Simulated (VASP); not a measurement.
A run of VASP 6.6.1:

INCAR

```
SYSTEM = Si2Mo
PREC     = Accurate       ! precision mode
ENCUT    = 520            ! plane-wave cutoff, eV
EDIFF    = 1E-7           ! SCF threshold, eV
ISMEAR   = 0              ! smearing method
SIGMA    = 0.05           ! smearing width, eV
LREAL    = .False.        ! projectors in reciprocal space
LASPH    = .True.         ! aspherical terms in the spheres
NELM     = 100            ! most SCF steps
ALGO     = Normal         ! electronic algorithm
ISIF     = 2              ! what is computed and relaxed
LWAVE    = .False.        ! write WAVECAR
LCHARG   = .False.        ! write CHGCAR
GGA      = PE             ! functional
NBANDS   = 18             ! bands
```

File KPOINTS:

```
regular mesh
0
Gamma
  14 14 14
  0 0 0
```

POSCAR

```
Si2Mo
1.0
   -1.5997855766      1.5873592997      3.8759351666
    1.6185393382     -1.5990615684      3.8883797932
    1.6085945129      1.6078705046     -3.8807168260
Si Mo
2 1
Direct
    0.3271353309      0.3366770227     -0.0053400390
    0.6686732746      0.6702810304      0.0162706689
    0.0041913945     -0.0069580531     -0.0109306298
```

Potentials or basis: VASP PAW PBE potentials, release 64 (Si, Mo_sv).

The run is started by

```sh
$ cat potpaw_PBE.64/Si/POTCAR potpaw_PBE.64/Mo_sv/POTCAR > POTCAR
$ mpirun -np 1 vasp_std > vasp.out
```

Hardware: 1 thread of Intel Xeon 8259CL (shared host).

Estimate the wall time of this run.

Wall time 25 min on 1 thread of Intel Xeon 8259CL, on a shared host, peak memory 0.97 GiB. Counts: scf iterations 15, k points 1376.
